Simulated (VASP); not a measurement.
Mg3Zn4O8 (a cell with a defect), 15 atoms in the cell. The cell holds a defect, 15 atoms: a = 6.161 Å, b = 6.161 Å, c = 6.598 Å, α = 105.53°, β = 105.53°, γ = 115.25°. 

```yaml
Program: VASP 6.6.1
Task: single point
Functional: PBE
Potentials_or_basis: VASP PAW PBE potentials, release 64 (Mg, Zn, O)
Cutoff: 520 eV
k_mesh: 4 × 4 × 4
Occupations: gaussian, width 0.05 eV
Spin: no spin polarisation
Dipole_correction: no
Charge: -2
Further_INCAR_settings: ALGO = Normal; EDIFF = 1e-06; NBANDS = 64; NELECT = 104.0
```

Potentials or basis: VASP PAW PBE potentials, release 64 (Mg, Zn, O).

Launch:

```sh
$ cat potpaw_PBE.64/Mg/POTCAR potpaw_PBE.64/Zn/POTCAR potpaw_PBE.64/O/POTCAR > POTCAR
$ mpirun -np 1 vasp_std > vasp.out
```

Hardware: 1 thread of Oxide Virtual Turin-like Processor, on a shared host.

Q: How long does it take, and how much memory?

A: Wall time 13 min on 1 thread of Oxide Virtual Turin-like Processor (shared host), peak memory 0.44 GiB. Counts: scf iterations 18, k points 24.
